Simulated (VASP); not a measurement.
# MgSi4N2 (P2/m) in VASP: notebook

MgSi4N2 is run at these levels: PBE; tasks: single point.

Everything below comes from runs of VASP 6.6.1. Logs are shortened: lines on timing, memory, paths and dates and some standing lists are left out, and cuts for length are marked.

### 1 The cell of the first run

The structure is monoclinic, space group P2/m (No. 10). The conventional cell has a = 5.773 Å, b = 2.669 Å, c = 6.225 Å, α = 90.00°, β = 94.30°, γ = 90.00°. Within 3.5 Å of Mg (site symmetry 2/m) lie 2 Mg at 2.67 Å and 8 Si at 2.79 to 3.43 Å and 6 N at 2.89 to 3.39 Å. Within 2.5 Å of Si (site symmetry m) lie 2 N at 1.90 Å. Si (site symmetry m) has 2 N at 1.90 Å within 2.5 Å. N (site symmetry 2/m) has 4 Si at 1.90 Å within 2.5 Å. N (site symmetry 2/m) has 4 Si at 1.90 Å within 2.5 Å.

The cell was generated, and may not be a known phase.

### 2 Single point, PBE

File INCAR:

```
ALGO     = Normal         # electronic algorithm
EDIFF    = 1E-6           # SCF threshold, eV
ENCUT    = 600            # plane-wave cutoff, eV
GGA      = PE             # functional
GGA_COMPAT= False        
ISIF     = 2              # what is computed and relaxed
ISMEAR   = 0              # smearing method
LASPH    = True           # aspherical terms in the spheres
LCHARG   = False          # write CHGCAR
LREAL    = False          # projectors in reciprocal space
LWAVE    = False          # write WAVECAR
NBANDS   = 23             # bands
NELM     = 120            # most SCF steps
PREC     = Accurate       # precision mode
SIGMA    = 0.2            # smearing width, eV
```

File KPOINTS:

```
k-points
0
Gamma
  3 5 3
```

File POSCAR:

```
MgSi4N2
1.0
    5.7709804408      0.0000000000     -0.1331791172
    0.0000000000      2.6690491059      0.0000000000
   -0.3237921535      0.0000000000      6.2162187915
Mg Si N
1 4 2
Direct
    0.5000000000      0.0000000000      0.0000000000
    0.8900878061      0.5000000000      0.1846687117
    0.1099121939      0.5000000000      0.8153312883
    0.2646312083      0.0000000000      0.4894886148
    0.7353687917      0.0000000000      0.5105113852
    0.5000000000      0.5000000000      0.5000000000
    0.0000000000      0.0000000000      0.0000000000
```

Potentials or basis: VASP PAW PBE potentials, release 64 (Mg, Si, N).

Command:

```sh
cat potpaw_PBE.64/Mg/POTCAR potpaw_PBE.64/Si/POTCAR potpaw_PBE.64/N/POTCAR > POTCAR
mpirun -np 1 vasp_std > vasp.out
```

OUTCAR:

```text
EDIFF = 1E-6
   ENCUT = 600
   GGA = PE
   ISIF = 2
   ISMEAR = 0
   LASPH = True
   LREAL = False
   NELM = 120
   PREC = Accurate

 ion  position               nearest neighbor table
   1  0.500  0.000  0.000-   2 2.79   3 2.79   2 2.79   3 2.79   5 3.36   4 3.36
   2  0.890  0.500  0.185-   7 1.90   7 1.90   5 2.64   5 2.64   3 2.71   1 2.79   1 2.79   4 3.07
                             4 3.07
   3  0.110  0.500  0.815-   7 1.90   7 1.90   4 2.64   4 2.64   2 2.71   1 2.79   1 2.79   5 3.07
                             5 3.07
   4  0.265  0.000  0.489-   6 1.90   6 1.90   3 2.64   3 2.64   5 2.71   5 3.07   2 3.07   2 3.07
                             1 3.36
   5  0.735  0.000  0.511-   6 1.90   6 1.90   2 2.64   2 2.64   4 2.71   4 3.07   3 3.07   3 3.07
                             1 3.36
   6  0.500  0.500  0.500-   4 1.90   5 1.90   4 1.90   5 1.90
   7  0.000  0.000  0.000-   2 1.90   3 1.90   2 1.90   3 1.90

  LATTYP: Found a simple monoclinic cell.
 ALAT       =     5.7725169489
 B/A-ratio  =     0.4623718093
 C/A-ratio  =     1.0783244160
 COS(beta)  =    -0.0750439203

  Lattice vectors:

 A1 = (   5.7709804408,   0.0000000000,  -0.1331791172)
 A2 = (   0.0000000000,   2.6690491059,   0.0000000000)
 A3 = (  -0.3237921535,   0.0000000000,   6.2162187915)

Analysis of symmetry for initial positions (statically):
=====================================================================
 Subroutine PRICEL returns:
 Original cell was already a primitive cell.

 Routine SETGRP: Setting up the symmetry group for a
 simple monoclinic supercell.

 Subroutine GETGRP returns: Found  4 space group operations
 (whereof  4 operations were pure point group operations)
 out of a pool of  4 trial point group operations.

The static configuration has the point symmetry C_2h.

Analysis of symmetry for dynamics (positions and initial velocities):
=====================================================================
 Subroutine PRICEL returns:
 Original cell was already a primitive cell.

 Routine SETGRP: Setting up the symmetry group for a
 simple monoclinic supercell.

 Subroutine GETGRP returns: Found  4 space group operations
 (whereof  4 operations were pure point group operations)
 out of a pool of  4 trial point group operations.

The dynamic configuration has the point symmetry C_2h.

 Subroutine INISYM returns: Found  4 space group operations
 (whereof  4 operations are pure point group operations),
 and found     1 'primitive' translations

----------------------------------------------------------------------------------------

                                     Primitive cell

  volume of cell :      95.6335

  direct lattice vectors                    reciprocal lattice vectors
     5.770980441  0.000000000 -0.133179117     0.173489326  0.000000000  0.009036761
     0.000000000  2.669049106  0.000000000     0.000000000  0.374665269  0.000000000
    -0.323792154  0.000000000  6.216218792     0.003716915  0.000000000  0.161063106

  length of vectors
     5.772516949  2.669049106  6.224645968     0.173724521  0.374665269  0.161105989

  position of ions in fractional coordinates (direct lattice)
     0.500000000  0.000000000  0.000000000
     0.890087806  0.500000000  0.184668712
     0.109912194  0.500000000  0.815331288
     0.264631208  0.000000000  0.489488615
     0.735368792  0.000000000  0.510511385
     0.500000000  0.500000000  0.500000000
     0.000000000  0.000000000  0.000000000

  ion indices of the primitive-cell ions
   primitive index   ion index
                 1           1
                 2           2
                 3           3
                 4           4
                 5           5
                 6           6
                 7           7

----------------------------------------------------------------------------------------

 KPOINTS: k-points

Automatic generation of k-mesh.
 Grid dimensions read from file:
 generate k-points for:    3    5    3

 Generating k-lattice:

  Cartesian coordinates                     Fractional coordinates (reciprocal lattice)
     0.057829775  0.000000000  0.003012254     0.333333333  0.000000000 -0.000000000
     0.000000000  0.074933054  0.000000000     0.000000000  0.200000000  0.000000000
     0.001238972  0.000000000  0.053687702     0.000000000  0.000000000  0.333333333

  Length of vectors
     0.057908174  0.074933054  0.053701996

  Shift w.r.t. Gamma in fractional coordinates (k-lattice)
     0.000000000  0.000000000  0.000000000

 Subroutine IBZKPT returns following result:
 ===========================================

 Found     15 irreducible k-points:

 Following reciprocal coordinates:
            Coordinates               Weight
  0.000000  0.000000  0.000000      1.000000
  0.333333  0.000000 -0.000000      2.000000
  0.000000  0.200000  0.000000      2.000000
  0.333333  0.200000 -0.000000      4.000000
  0.000000  0.400000  0.000000      2.000000
  0.333333  0.400000 -0.000000      4.000000
  0.000000  0.000000  0.333333      2.000000
  0.333333  0.000000  0.333333      2.000000
 -0.333333  0.000000  0.333333      2.000000
  0.000000  0.200000  0.333333      4.000000
  0.333333  0.200000  0.333333      4.000000
 -0.333333  0.200000  0.333333      4.000000
  0.000000  0.400000  0.333333      4.000000
  0.333333  0.400000  0.333333      4.000000
 -0.333333  0.400000  0.333333      4.000000
   k-points           NKPTS =     15   k-points in BZ     NKDIM =     15   number of bands    NBANDS=     23
   number of dos      NEDOS =    301   number of ions     NIONS =      7
   total plane-waves  NPLWV =  57600
   dimension x,y,z NGX =    48 NGY =   24 NGZ =   50
   dimension x,y,z NGXF=    96 NGYF=   48 NGZF=  100
   ions per type =               1   4   2
   NGX,Y,Z   is equivalent  to a cutoff of  13.82, 14.95, 13.35 a.u.
   NGXF,Y,Z  is equivalent  to a cutoff of  27.65, 29.90, 26.71 a.u.
 SYSTEM =  unknown system
   PREC   = accura    normal or accurate (medium, high low for compatibility)
   ISTART =      0    job   : 0-new  1-cont  2-samecut
   ICHARG =      2    charge: 1-file 2-atom 10-const
   ISPIN  =      1    spin polarized calculation?
   LNONCOLLINEAR =      F non collinear calculations
   LSORBIT =      F    spin-orbit coupling
   LASPH  =      T    aspherical Exc in radial PAW
   ENCUT  =  600.0 eV  44.10 Ry    6.64 a.u.  11.53  5.33 12.43*2*pi/ulx,y,z
   NELM   =    120;   NELMIN=  2; NELMDL= -5     # of ELM steps
   EDIFF  = 0.1E-05   stopping-criterion for ELM
   LREAL  =      F    real-space projection
   EDIFFG = 0.1E-04   stopping-criterion for IOM
   NSW    =      0    number of steps for IOM
   IBRION =     -1    ionic relax: 0-MD 1-quasi-New 2-CG
   NFREE  =      0    steps in history (QN), initial steepest desc. (CG)
   ISIF   =      2    stress and relaxation
   ISYM   =      2    0-nonsym 1-usesym 2-fastsym
   POTIM  = 0.5000    time-step for ionic-motion
   TEBEG  =    0.0;   TEEND  =   0.0 temperature during run
   PSTRESS=    0.0 pullay stress
   NELECT =      28.0000    total number of electrons
   NUPDOWN=      -1.0000    fix difference up-down
   EMIN   =  10.00;   EMAX   =-10.00  energy-range for DOS
   EFERMI =   0.00;   METHOD = LEGACY
   ISMEAR =     0;   SIGMA  =   0.20  broadening in eV -4-tet -1-fermi 0-gaus
   EFERMI_NEDOS =   21; number of points for ismear=-14 and -15
   IALGO  =     38    algorithm
   IMIX   =      4    mixing-type and parameters
     AMIX     =   0.40;   BMIX     =  1.00
     AMIX_MAG =   1.60;   BMIX_MAG =  1.00
  volume/ion in A,a.u.               =      13.66        92.20
  Fermi-wavevector in a.u.,A,eV,Ry     =   1.087070  2.054264 16.078290  1.181721
  Thomas-Fermi vector in A             =   2.223221
   LORBIT       =      0    0 simple, 1 ext, 2 COOP (PROOUT), +10 PAW based schemes
   GGA     = PE    functional components
   LHFCALC =     F    Hartree Fock is set to
   AEXX    =    0.0000 exact exchange contribution
   IVDW    =     0    specifies the selected vdW correction
   LEPSILON=     F    determine dielectric tensor
   LRPA    =     F    only Hartree local field effects (RPA)
 non-spin polarized calculation
 Gauss-broadening in eV      SIGMA  =   0.20
  energy-cutoff  :      600.00
  volume of cell :       95.63
 maximum number of plane-waves:      3215
 NGX is ok and might be reduce to    48

 number of electron      28.0000000 magnetization

 Free energy of the ion-electron system (eV)
  ---------------------------------------------------
  ext. energy  EPLUGINS =         0.00000000
  ---------------------------------------------------
  free energy    TOTEN  =       -37.62132528 eV

  energy without entropy =      -37.59521038  energy(sigma->0) =      -37.60826783

 E-fermi :   7.7252     XC(G=0): -10.5079

 val. band max:        7.4431871933   @ k =   0.0000   0.0000   0.3333
 cond. band min:       7.7356734130   @ k =   0.0000   0.4000   0.0000
 fundamental gap:      0.2924862197
 Fermi energy:         7.7251913682

 k-point     1 :       0.0000    0.0000    0.0000
  band No.  band energies     occupation
      1     -10.8186      2.00000
      2     -10.4395      2.00000
      3      -3.8935      2.00000
      4      -2.6771      2.00000
      5      -2.1942      2.00000
      6       0.8242      2.00000
[... 15 lines left out ...]
     22      14.7130      0.00000
     23      15.0914      0.00000

 k-point     2 :       0.3333    0.0000   -0.0000
  band No.  band energies     occupation
      1     -10.7243      2.00000
      2     -10.5139      2.00000
      3      -4.1230      2.00000
      4      -3.4810      2.00000
      5      -0.3978      2.00000
      6       0.8728      2.00000
[... 15 lines left out ...]
     22      14.3003      0.00000
     23      14.5389      0.00000
[... 310 lines left out ...]
     22      12.1986      0.00000
     23      12.4051      0.00000

 k-point    15 :      -0.3333    0.4000    0.3333
  band No.  band energies     occupation
      1      -8.7370      2.00000
      2      -8.6339      2.00000
      3      -2.6290      2.00000
      4      -2.5859      2.00000
      5      -1.7094      2.00000
      6      -0.5201      2.00000
[... 15 lines left out ...]
     22      12.5827      0.00000
     23      13.2363      0.00000

------------------------ aborting loop because EDIFF is reached ----------------------------------------

  FORCE on cell =-STRESS in cart. coord.  units (eV):
  Direction    XX          YY          ZZ          XY          YZ          ZX
  --------------------------------------------------------------------------------------
  -------------------------------------------------------------------------------------
  Total        0.0661133     -0.0210568      0.3244420      0.0000000      0.0000000     -0.1283389
  in kB        1.1076170     -0.3527702      5.4354765      0.0000000      0.0000000     -2.1501004
  external PRESSURE =       2.0634411 kB  Pullay stress =       0.0000000 kB

 VOLUME and BASIS-vectors are now :
 -----------------------------------------------------------------------------
  energy-cutoff  :      600.00
  volume of cell :       95.63
      direct lattice vectors                 reciprocal lattice vectors
     5.770980441  0.000000000 -0.133179117     0.173489326  0.000000000  0.009036761
     0.000000000  2.669049106  0.000000000     0.000000000  0.374665269  0.000000000
    -0.323792154  0.000000000  6.216218792     0.003716915  0.000000000  0.161063106

 POSITION                                       TOTAL-FORCE (eV/Angst)
 -----------------------------------------------------------------------------------
      2.88549      0.00000     -0.06659         0.000000     -0.000000      0.000000
      5.07689      1.33452      1.02940         0.000560      0.000000     -0.009927
      0.37030      1.33452      5.05364        -0.000560     -0.000000      0.009927
      1.36869      0.00000      3.00752         0.017407     -0.000000      0.010484
      4.07850      0.00000      3.07551        -0.017407     -0.000000     -0.010484
      2.72359      1.33452      3.04152         0.000000     -0.000000      0.000000
      0.00000      0.00000      0.00000         0.000000     -0.000000      0.000000
 -----------------------------------------------------------------------------------
    total drift:                               -0.000000     -0.000000     -0.000000

  FREE ENERGIE OF THE ION-ELECTRON SYSTEM (eV)
  ---------------------------------------------------
  free  energy   TOTEN  =       -37.6213252782 eV

  energy  without entropy=      -37.5952103796  energy(sigma->0) =      -37.60826783
```

Run time: 28 s. Hardware: 1 thread of Intel Xeon 8481C, shared host; peak memory 0.24 GiB.

Results:

* Free energy: -37.6213 eV
* Pressure: 0.2 GPa
* Largest force: 0.020 eV/Å
* Band gap on the k mesh: zero (bands 14 and 15 overlap by 1.27 eV)

Forces on the atoms (eV/Å):
```
Mg   0.000  0.000  0.000
Si   0.001  0.000 -0.010
Si  -0.001  0.000  0.010
Si   0.017  0.000  0.010
Si  -0.017  0.000 -0.010
N    0.000  0.000  0.000
N    0.000  0.000  0.000
```

Levels at points of the mesh, in eV from the Fermi level:
```tsv
k point	band 10	band 11	band 12	band 13	band 14	band 15	band 16	band 17	band 18	band 19
(0.00, 0.00, 0.00)	-3.82	-3.01	-2.87	-0.91	0.08	0.69	2.47	3.23	3.89	4.68
```

Caveat: the k points lie up to 0.47 Å⁻¹ apart, too coarse for converged energies and pressures of a metal.

### 3 Single point, PBE

This run uses another cell than the first one, of 15.46 Å³/atom.

File INCAR:

```
SYSTEM = MgSi4N2
  PREC = Accurate
  ENCUT = 600
  EDIFF = 1E-6
  ISMEAR = 0
  SIGMA = 0.2
  LREAL = .False.
  LASPH = .True.
  NELM = 120
  ALGO = Normal
  ISIF = 2
  LWAVE = .False.
  LCHARG = .False.
  GGA = PE
  NBANDS = 23
  GGA_COMPAT = .False.
```

File KPOINTS:

```
regular mesh
0
Gamma
  4 3 4
  0 0 0
```

File POSCAR:

```
MgSi4N2
1.0
    4.5509245839      0.0000000000     -1.1530059538
    0.0000000000      5.9198045451      0.0000000000
   -3.1769946742      0.0000000000      4.8217713964
Mg Si N
1 4 2
Direct
    0.5000000000      0.0000000000      0.5000000000
    0.0000000000      0.2664897493      0.5000000000
    0.0000000000      0.7335102507      0.5000000000
    0.5000000000      0.0000000000      0.0000000000
    0.0000000000      0.5000000000      0.0000000000
    0.0169249651      0.5000000000      0.3017335465
    0.9830750349      0.5000000000      0.6982664535
```

Potentials or basis: VASP PAW PBE potentials, release 64 (Mg, Si, N).

Command:

```sh
cat potpaw_PBE.64/Mg/POTCAR potpaw_PBE.64/Si/POTCAR potpaw_PBE.64/N/POTCAR > POTCAR
mpirun -np 1 vasp_std > vasp.out
```

Wall time 49 s (1 thread of Intel Xeon 8481C, shared host); peak memory 0.31 GiB.

It converged, with:

| Quantity | Value |
| --- | --- |
| Free energy | -38.0928 eV |
| Pressure | -0.2 GPa |
| Largest force | 0.049 eV/Å |
| Band gap on the k mesh | zero (bands 14 and 15 overlap by 1.37 eV) |

Forces on the atoms (eV/Å):
```
Mg   0.000  0.000  0.000
Si   0.000  0.049  0.000
Si   0.000 -0.049  0.000
Si   0.000  0.000  0.000
Si   0.000  0.000  0.000
N   -0.017  0.000  0.026
N    0.017  0.000 -0.026
```

Stress tensor (GPa, compression positive):
```
 0.01  0.00 -0.49
 0.00 -0.08  0.00
-0.49  0.00 -0.62
```

Levels at points of the mesh, in eV from the Fermi level:
| k point | band 10 | band 11 | band 12 | band 13 | band 14 | band 15 | band 16 | band 17 | band 18 | band 19 |
| --- | --- | --- | --- | --- | --- | --- | --- | --- | --- | --- |
| (0.00, 0.00, 0.00) | -2.72 | -2.47 | -1.83 | -1.53 | -0.37 | -0.19 | 0.43 | 0.59 | 0.66 | 3.25 |
| (0.50, 0.00, 0.00) | -3.01 | -2.90 | -2.43 | -2.26 | -2.16 | 0.66 | 0.67 | 2.19 | 2.85 | 4.21 |
| (0.00, 0.00, 0.50) | -4.74 | -2.58 | -1.39 | -0.55 | -0.42 | 0.95 | 1.14 | 2.21 | 3.06 | 3.20 |
| (0.50, 0.00, 0.50) | -3.64 | -2.41 | -1.69 | -0.67 | -0.12 | 0.99 | 1.23 | 2.29 | 3.74 | 3.76 |

Caveat: the k points lie up to 0.40 Å⁻¹ apart, too coarse for converged energies and pressures of a metal.

The gap in the log of VASP goes by the Fermi energy; the results here count the filled bands.